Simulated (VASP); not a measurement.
Write the native input for VASP 6.6.1 that does the following.

- Task: single point
- Functional: PBEsol
- Potentials or basis: VASP PAW PBE potentials, release 64 (Ta_pv, N)
- Cutoff: 520 eV
- k mesh: 20 × 20 × 20
- Occupations: gaussian, width 0.15 eV
- Spin: no spin polarisation
- Dipole correction: no
- Further INCAR settings: ALGO = Normal; EDIFF = 1e-06; NBANDS = 15

The structure of TaN lies in POSCAR:

```
TaN
1.0
   -0.1688054583      2.0464892700      2.0464892700
    2.0464892700     -0.1688054583      2.0464892700
    2.0464892700      2.0464892700     -0.1688054583
Ta N
1 1
Direct
    0.5000000000      0.5000000000      0.5000000000
    0.0000000000      0.0000000000      0.0000000000
```

One way to write it, as run:

INCAR

```
ALGO = Normal ; EDIFF = 1E-6
ENCUT = 520 ; GGA = PS
ISIF = 2 ; ISMEAR = 0
LASPH = True ; LCHARG = False
LREAL = False ; LWAVE = False
NBANDS = 15 ; NELM = 60
PREC = Accurate ; SIGMA = 0.15
```

KPOINTS

```
k-points
0
Gamma
  20 20 20
```

Potentials or basis: VASP PAW PBE potentials, release 64 (Ta_pv, N).

Command:

```console
$ cat potpaw_PBE.64/Ta_pv/POTCAR potpaw_PBE.64/N/POTCAR > POTCAR
$ mpirun -np 1 vasp_std > vasp.out
```

Results of the run:

The pressure is 37.8 GPa. The band gap on the k mesh is zero (bands 8 and 9 overlap by 6.06 eV).

Caveat: the cell stands under pressure; the PAW data sets were made with another functional, which shifts forces and pressure a little; spin-orbit coupling is left out, which moves the levels of the heavy elements.

Run time: 68 s on 1 thread of Intel(R) Xeon(R) 6975P-C (Granite Rapids), with other jobs on the host, peak memory 0.33 GiB.
